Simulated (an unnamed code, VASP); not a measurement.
MgCu14: VASP beside the unnamed code

```xyz
15
Lattice="3.8489 2.2221 0.0000 -3.8489 2.2221 0.0000 0.0000 0.0000 20.3803" Properties=species:S:1:pos:R:3 pbc="T T T"
Cu   -0.0012   -0.0007    6.0045
Cu   -1.2818    2.2215    6.0045
Cu    1.2830    2.2235    6.0045
Cu   -2.5659    2.9629    8.0708
Cu    0.0000    2.9629    8.0709
Cu   -1.2830    0.7407    8.0709
Cu   -1.2846    3.7026   10.1592
Cu    1.2830    3.7055   10.1592
Cu    0.0016    1.4805   10.1592
Cu    0.0123    4.4514   12.2432
Cu   -1.2952    2.2292   12.2432
Cu    1.2830    2.2080   12.2432
Cu    0.0000    2.9629   14.2706
Cu    2.5659    2.9629   14.2706
Mg   -2.5659    2.9629   14.8771
```

Alike in both runs: functional PBE; k mesh 6 × 6 × 1; occupations methfessel-paxton of order 1, width 0.1 eV; no spin polarisation.

The unnamed code relaxed the structure, and its values are those at the end. VASP's run is a single point on that final structure, the one shown.

```csv
,VASP,unnamed code
version,VASP 6.6.1,unnamed code
potentials or method,"VASP PAW PBE potentials, release 64 (Cu, Mg)","scalar-relativistic, plane waves, PAW"
plane-wave cutoff (eV),520,600
valence electrons in the cell,156,276
```

The unnamed code gave:

| Item | Value |
| --- | --- |
| gap on the k mesh at the Fermi level (eV) | none |
| rms of the force components (eV/Å) | 0.010 |

Task: What did VASP give for the same quantities?

Result: gap on the k mesh at the Fermi level (eV): none; rms of the force components (eV/Å): 0.012.

A gap of «none» marks a metal or a gap that the smearing closes. VASP's potentials hold 156 valence electrons a cell and the unnamed code's 276, so a difference there can come from the potentials and not from the codes. The unnamed code's warnings: structure snapped to symmetry, vacuum density over bound.

Time and hardware:

|  | VASP | unnamed code |
| --- | --- | --- |
| wall time | not given | 84 s |
| run on | 1 core | 4 threads |
| processor | Intel Xeon 8259CL | Intel Xeon Platinum 8259CL (Skylake/Cascade Lake) |
| launch command | `mpirun -np 1 vasp_std > vasp.out` | `dft run input.yaml --threads 4 --pin off --max-ram 10240MiB --backend cpu --events-out ev --progress --plain --runs-dir out` |

Each run was timed once on a host shared with other jobs, which can slow it. The unnamed code's time covers its whole relaxation, of 5 steps. The unnamed code was a development build. These times show the scale of the cost.
